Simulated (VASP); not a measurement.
Write the native input for VASP 6.6.1 that does the following.

| Property | Result |
| --- | --- |
| Task | single point |
| Functional | PBEsol |
| Potentials or basis | VASP PAW PBE potentials, release 64 (Cs_sv, I) |
| Cutoff | 520 eV |
| k mesh | 1 × 1 × 1 |
| Occupations | fermi-dirac, width 0.1551 eV |
| Spin | no spin polarisation |
| Dipole correction | no |
| Further INCAR settings | LREAL = Auto; ALGO = Normal; EDIFF = 1e-06; NBANDS = 78 |

The structure of CsI lies in POSCAR:

```
CsI
1.0
   -7.9633418343     -7.9633418343      0.0000000000
    0.0000000000     -7.9633418343      7.9633418343
   -7.9633418343      0.0000000000      7.9633418343
Cs I
8 8
Direct
    0.5142933815     -0.0359366716      0.0054323927
   -0.0160018247      0.0446953060     -0.0085966421
    0.4907542689      0.4984796688      0.0516222973
    0.0010397645      0.4821276142      0.0077739976
    0.4941864335     -0.0269091174      0.5033551973
    0.0522072904      0.0051271816      0.4913180398
    0.4637273618      0.4965767617      0.5207053253
    0.0075667981      0.4926520902      0.4980627584
    0.7419737998      0.2519381990      0.2995736023
    0.2789603971      0.2301671884      0.2543685857
    0.7790343714      0.7232389517      0.2516570357
    0.2780070285      0.7514619019      0.2162487855
    0.7151683450      0.2621389416      0.7358826385
    0.2582928176      0.2737812900      0.7123989046
    0.7132447807      0.7817285920      0.7237097339
    0.2271771120      0.7707746481      0.7331925618
```

This cell differs from its parent crystal: dynamics (nve) at 1800 K, volume x 1.06, from the last frame before.

One way to write it, as run:

INCAR

```
  ALGO = Normal
  EDIFF = 1E-6
  ENCUT = 520
  GGA = PS
  ISIF = 2
  ISMEAR = -1
  LASPH = T
  LCHARG = T
  LELF = T
  LREAL = Auto
  LVHAR = T
  LWAVE = F
  NBANDS = 78
  NELM = 100
  PREC = Accurate
  SIGMA = 0.1551
```

KPOINTS

```
k-points
0
Gamma
  1 1 1
```

Potentials or basis: VASP PAW PBE potentials, release 64 (Cs_sv, I).

Launch:

```console
$ cat potpaw_PBE.64/Cs_sv/POTCAR potpaw_PBE.64/I/POTCAR > POTCAR
$ mpirun -np 1 vasp_gam > vasp.out
```

It gave:

```
Pressure               : -0.2 GPa
Largest force          : 0.847 eV/Å
Band gap on the k mesh : 3.40 eV
```

Caveat: the k points lie up to 0.68 Å⁻¹ apart; the PAW data sets were made with another functional, which shifts forces and pressure a little; spin-orbit coupling is left out, which moves the levels of the heavy elements.

Run time: 4.7 min on 1 thread of Intel(R) Xeon(R) Platinum 8175M CPU @ 2.50GHz (Skylake/Cascade Lake), with other jobs on the host, peak memory 0.98 GiB.
